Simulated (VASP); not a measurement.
# C (R-3m) in VASP: further runs

The runs below take C through single point, with LDA.

Program: VASP 6.6.1. These are calculated values, not measurements. Logs are shortened: lines on timing, memory, paths and dates and some standing lists are left out, and cuts for length are marked.

**1. The cell of the first run**

It takes space group R-3m (No. 166, trigonal). The conventional cell has a = 2.445 Å, b = 2.445 Å, c = 20.727 Å, α = 90.00°, β = 90.00°, γ = 120.00°. Within 1.9 Å of C (site symmetry 3m) lie 3 C at 1.41 Å. Within 1.9 Å of C (site symmetry 3m) lie 3 C at 1.41 Å.

**2. Single point, LDA**

File INCAR:

```
PREC = Accurate ; ENCUT = 520
EDIFF = 1E-6 ; ISMEAR = 0
SIGMA = 0.01 ; LREAL = F
LASPH = T ; NELM = 80
ALGO = Normal ; ISIF = 2
LWAVE = F ; LCHARG = F
GGA = CA ; NBANDS = 36
```

File KPOINTS:

```
Automatic mesh
0
Gamma
  18 18 2
```

File POSCAR:

```
C
1.0
    2.4448076730      0.0000000000      0.0000000000
   -1.2224038365      2.1172655521      0.0000000000
    0.0000000000      0.0000000000     20.7271006476
C
12
Direct
    0.0000000000      0.0000000000      0.9196872138
    0.3333333333      0.6666666667      0.9196611085
    0.0000000000      0.0000000000      0.7470055582
    0.3333333333      0.6666666667      0.7469794529
    0.6666666667      0.3333333333      0.2530205471
    0.0000000000      0.0000000000      0.2529944418
    0.6666666667      0.3333333333      0.0803388915
    0.0000000000      0.0000000000      0.0803127862
    0.3333333333      0.6666666667      0.5863538805
    0.6666666667      0.3333333333      0.5863277751
    0.3333333333      0.6666666667      0.4136722249
    0.6666666667      0.3333333333      0.4136461195
```

Potentials or basis: VASP PAW LDA potentials, release 64 (C).

On the command line:

```
$ cat potpaw_LDA.64/C/POTCAR > POTCAR
$ mpirun -np 1 vasp_std > vasp.out
```

OUTCAR:

```text
PREC = Accurate
   ENCUT = 520
   EDIFF = 1E-6
   ISMEAR = 0
   LREAL = F
   LASPH = T
   NELM = 80
   ISIF = 2
   GGA = CA

 ion  position               nearest neighbor table
   1  0.000  0.000  0.920-   2 1.41   2 1.41   2 1.41
   2  0.333  0.667  0.920-   1 1.41   1 1.41   1 1.41
   3  0.000  0.000  0.747-   4 1.41   4 1.41   4 1.41
   4  0.333  0.667  0.747-   3 1.41   3 1.41   3 1.41
   5  0.667  0.333  0.253-   6 1.41   6 1.41   6 1.41
   6  0.000  0.000  0.253-   5 1.41   5 1.41   5 1.41
   7  0.667  0.333  0.080-   8 1.41   8 1.41   8 1.41
   8  0.000  0.000  0.080-   7 1.41   7 1.41   7 1.41
   9  0.333  0.667  0.586-  10 1.41  10 1.41  10 1.41
  10  0.667  0.333  0.586-   9 1.41   9 1.41   9 1.41
  11  0.333  0.667  0.414-  12 1.41  12 1.41  12 1.41
  12  0.667  0.333  0.414-  11 1.41  11 1.41  11 1.41

  LATTYP: Found a hexagonal cell.
 ALAT       =     2.4448076730
 C/A-ratio  =     8.4780086698

  Lattice vectors:

 A1 = (   2.4448076730,   0.0000000000,   0.0000000000)
 A2 = (  -1.2224038365,   2.1172655521,   0.0000000000)
 A3 = (   0.0000000000,   0.0000000000,  20.7271006476)

Analysis of symmetry for initial positions (statically):
=====================================================================
 Subroutine PRICEL returns following result:

  LATTYP: Found a trigonal (rhomboedric) cell.
 ALAT       =     7.0517448971
 COS(alpha) =     0.9399011422

  Lattice vectors:

 A1 = (   1.2224038364,  -0.7057551840,  -6.9090335485)
 A2 = (  -1.2224038363,  -0.7057551842,  -6.9090335506)
 A3 = (  -0.0000000001,   1.4115103681,  -6.9090335485)

   3 primitive cells build up your supercell.

 Routine SETGRP: Setting up the symmetry group for a
 hexagonal supercell.

 Subroutine GETGRP returns: Found 12 space group operations
 (whereof 12 operations were pure point group operations)
 out of a pool of 24 trial point group operations.

The static configuration has the point symmetry D_3d.

Analysis of symmetry for dynamics (positions and initial velocities):
=====================================================================
 Subroutine PRICEL returns following result:

  LATTYP: Found a trigonal (rhomboedric) cell.
 ALAT       =     7.0517448971
 COS(alpha) =     0.9399011422

[... 120 lines left out ...]
   LREAL  =      F    real-space projection
   EDIFFG = 0.1E-04   stopping-criterion for IOM
   NSW    =      0    number of steps for IOM
   IBRION =     -1    ionic relax: 0-MD 1-quasi-New 2-CG
   NFREE  =      0    steps in history (QN), initial steepest desc. (CG)
   ISIF   =      2    stress and relaxation
   ISYM   =      2    0-nonsym 1-usesym 2-fastsym
   POTIM  = 0.5000    time-step for ionic-motion
   TEBEG  =    0.0;   TEEND  =   0.0 temperature during run
   PSTRESS=    0.0 pullay stress
   NELECT =      48.0000    total number of electrons
   NUPDOWN=      -1.0000    fix difference up-down
   EMIN   =  10.00;   EMAX   =-10.00  energy-range for DOS
   EFERMI =   0.00;   METHOD = LEGACY
   ISMEAR =     0;   SIGMA  =   0.01  broadening in eV -4-tet -1-fermi 0-gaus
   EFERMI_NEDOS =   21; number of points for ismear=-14 and -15
   IALGO  =     38    algorithm
   IMIX   =      4    mixing-type and parameters
     AMIX     =   0.40;   BMIX     =  1.00
     AMIX_MAG =   1.60;   BMIX_MAG =  1.00
  volume/ion in A,a.u.               =       8.94        60.34
  Fermi-wavevector in a.u.,A,eV,Ry     =   1.252090  2.366108 21.330269  1.567731
  Thomas-Fermi vector in A             =   2.386007
   LORBIT       =      0    0 simple, 1 ext, 2 COOP (PROOUT), +10 PAW based schemes
   GGA     = CA    functional components
   LHFCALC =     F    Hartree Fock is set to
   AEXX    =    0.0000 exact exchange contribution
   IVDW    =     0    specifies the selected vdW correction
   LEPSILON=     F    determine dielectric tensor
   LRPA    =     F    only Hartree local field effects (RPA)
 non-spin polarized calculation
 Gauss-broadening in eV      SIGMA  =   0.01
  energy-cutoff  :      520.00
  volume of cell :      107.29
 maximum number of plane-waves:      2938
   NGX =  9   NGY =  9   NGZ = 77

 number of electron      47.9999988 magnetization

 Free energy of the ion-electron system (eV)
  ---------------------------------------------------
  ext. energy  EPLUGINS =         0.00000000
  ---------------------------------------------------
  free energy    TOTEN  =      -121.28741409 eV

  energy without entropy =     -121.28741409  energy(sigma->0) =     -121.28741409

 E-fermi :   4.3993     XC(G=0): -10.6044

 val. band max:        4.3264221136   @ k =   0.3333   0.3333   0.0000
 cond. band min:       4.5535820863   @ k =   0.3333   0.3333   0.0000
 fundamental gap:      0.2271599727
 Fermi energy:         4.3992739603

 k-point     1 :       0.0000    0.0000    0.0000
  band No.  band energies     occupation
      1     -15.1604      2.00000
      2     -15.1042      2.00000
      3     -15.1042      2.00000
      4     -14.9581      2.00000
      5     -14.9581      2.00000
      6     -14.8965      2.00000
[... 925 lines left out ...]
     35      13.5243      0.00000
     36      13.6248      0.00000

 [... further k-points ...]
[... 5 lines left out ...]
  --------------------------------------------------------------------------------------
  -------------------------------------------------------------------------------------
  Total        0.8251680      0.8251680     -0.1118071      0.0000000      0.0000000      0.0000000
  in kB       12.3223742     12.3223742     -1.6696341      0.0000000      0.0000000      0.0000000
  external PRESSURE =       7.6583715 kB  Pullay stress =       0.0000000 kB

 VOLUME and BASIS-vectors are now :
 -----------------------------------------------------------------------------
  energy-cutoff  :      520.00
  volume of cell :      107.29
      direct lattice vectors                 reciprocal lattice vectors
     2.444807673  0.000000000  0.000000000     0.409030130  0.236153656  0.000000000
    -1.222403837  2.117265552  0.000000000     0.000000000  0.472307311  0.000000000
     0.000000000  0.000000000 20.727100648     0.000000000  0.000000000  0.048246015

 POSITION                                       TOTAL-FORCE (eV/Angst)
 -----------------------------------------------------------------------------------
      0.00000      0.00000     19.06245         0.000000      0.000000     -0.000118
     -0.00000      1.41151     19.06191        -0.000000     -0.000000      0.000635
      0.00000      0.00000     15.48326         0.000000      0.000000     -0.000635
     -0.00000      1.41151     15.48272         0.000000     -0.000000      0.000118
      1.22240      0.70576      5.24438        -0.000000      0.000000     -0.000118
      0.00000      0.00000      5.24384        -0.000000     -0.000000      0.000635
      1.22240      0.70576      1.66519         0.000000      0.000000     -0.000635
      0.00000      0.00000      1.66465        -0.000000     -0.000000      0.000118
     -0.00000      1.41151     12.15342        -0.000000      0.000000     -0.000118
      1.22240      0.70576     12.15287        -0.000000     -0.000000      0.000635
     -0.00000      1.41151      8.57423         0.000000      0.000000     -0.000635
      1.22240      0.70576      8.57368         0.000000     -0.000000      0.000118
 -----------------------------------------------------------------------------------
    total drift:                                0.000000     -0.000000      0.000000

  FREE ENERGIE OF THE ION-ELECTRON SYSTEM (eV)
  ---------------------------------------------------
  free  energy   TOTEN  =      -121.2874140901 eV

  energy  without entropy=     -121.2874140901  energy(sigma->0) =     -121.28741409
```

OSZICAR:

```text
N       E                     dE             d eps       ncg     rms          rms(c)
DAV:   1     0.165971430937E+03    0.16597E+03   -0.24284E+04  5344   0.124E+03
DAV:   2    -0.115856702085E+03   -0.28183E+03   -0.26516E+03  7040   0.264E+02
DAV:   3    -0.129856911709E+03   -0.14000E+02   -0.13885E+02  6572   0.568E+01
DAV:   4    -0.130078989005E+03   -0.22208E+00   -0.22168E+00  6808   0.831E+00
DAV:   5    -0.130085251580E+03   -0.62626E-02   -0.62593E-02  6820   0.132E+00    0.164E+01
DAV:   6    -0.123373587281E+03    0.67117E+01   -0.68625E+00  6396   0.105E+01    0.932E+00
DAV:   7    -0.121289130092E+03    0.20845E+01   -0.76717E+00  6416   0.111E+01    0.239E+00
DAV:   8    -0.121289114128E+03    0.15964E-04   -0.33764E-01  6216   0.233E+00    0.295E-01
DAV:   9    -0.121287454241E+03    0.16599E-02   -0.81861E-03  6816   0.422E-01    0.128E-01
DAV:  10    -0.121287422835E+03    0.31406E-04   -0.66037E-04  6732   0.111E-01    0.626E-02
DAV:  11    -0.121287414020E+03    0.88145E-05   -0.47565E-05  6756   0.309E-02    0.990E-03
DAV:  12    -0.121287414090E+03   -0.69934E-07   -0.33209E-06  5588   0.825E-03
   1 F= -.12128741E+03 E0= -.12128741E+03  d E =-.776590E-27
```

It took 3.5 min on 1 thread of Intel Xeon Platinum 8259CL at 2.50GHz (Skylake/Cascade Lake), shared host; peak memory 0.29 GiB.

What came out:

```yaml
Free_energy: -121.2874 eV
Pressure: 0.8 GPa
```

Stress tensor (GPa, compression positive):
```
 1.23  0.00  0.00
 0.00  1.23  0.00
 0.00  0.00 -0.17
```

**3. Single point, LDA**

File INCAR:

```
PREC     = Accurate       # precision mode
ENCUT    = 520            # plane-wave cutoff, eV
EDIFF    = 1E-7           # SCF threshold, eV
ISMEAR   = 0              # smearing method
SIGMA    = 0.01           # smearing width, eV
LREAL    = False          # projectors in reciprocal space
LASPH    = True           # aspherical terms in the spheres
NELM     = 60             # most SCF steps
ALGO     = Normal         # electronic algorithm
ISIF     = 2              # what is computed and relaxed
LWAVE    = False          # write WAVECAR
LCHARG   = False          # write CHGCAR
NBANDS   = 36             # bands
```

KPOINTS is that of step 2.

POSCAR is that of step 2.

Potentials or basis: VASP PAW LDA potentials, release 64 (C).

On the command line:

```
$ cat potpaw_LDA.64/C/POTCAR > POTCAR
$ mpirun -np 1 vasp_std > vasp.out
```

Run time: 5.1 min. Hardware: 1 thread of Intel Xeon Platinum 8259CL at 2.50GHz (Skylake/Cascade Lake), shared host; peak memory 0.29 GiB.

Results (log left out):

* Free energy: -121.2874 eV
* Pressure: 0.8 GPa

Stress tensor (GPa, compression positive):
```
 1.23  0.00  0.00
 0.00  1.23  0.00
 0.00  0.00 -0.17
```

**4. Single point, LDA (biaxial strain in the a-b plane: +1.0 %)**

File INCAR:

```
  PREC = Accurate
  ENCUT = 520
  EDIFF = 1E-7
  ISMEAR = 0
  SIGMA = 0.01
  LREAL = False
  LASPH = True
  NELM = 100
  ALGO = Normal
  ISIF = 2
  LWAVE = False
  LCHARG = False
  GGA = CA
  NBANDS = 36
```

File KPOINTS:

```
regular mesh
0
Gamma
  18 18 2
```

POSCAR, as its differences from that of step 3:

```diff
@@ -2,5 +2,5 @@
 1.0
-    2.4448076730      0.0000000000      0.0000000000
-   -1.2224038365      2.1172655521      0.0000000000
-    0.0000000000      0.0000000000     20.7271006476
+    2.4692557497      0.0000000000      0.0000000000
+   -1.2346278748      2.1384382077      0.0000000000
+    0.0000000000      0.0000000000     20.6027380437
 C
```

On the command line:

```
$ cat potpaw_LDA.64/C/POTCAR > POTCAR
$ mpirun -np 1 vasp_std > vasp.out
```

It took 5.2 min on 1 thread of Intel Xeon Platinum 8259CL at 2.50GHz (Skylake/Cascade Lake), shared host; peak memory 0.29 GiB.

Results (log left out):

| Quantity | Value |
| --- | --- |
| Free energy | -121.2237 eV |
| Pressure | -7.2 GPa |

Stress tensor (GPa, compression positive):
```
-10.89   0.00   0.00
  0.00 -10.89   0.00
  0.00   0.00   0.07
```

Caveat: the cell differs from its parent crystal (biaxial strain in the a-b plane: +1.0 %); the stress differs along the axes, from -11 to 0 GPa.
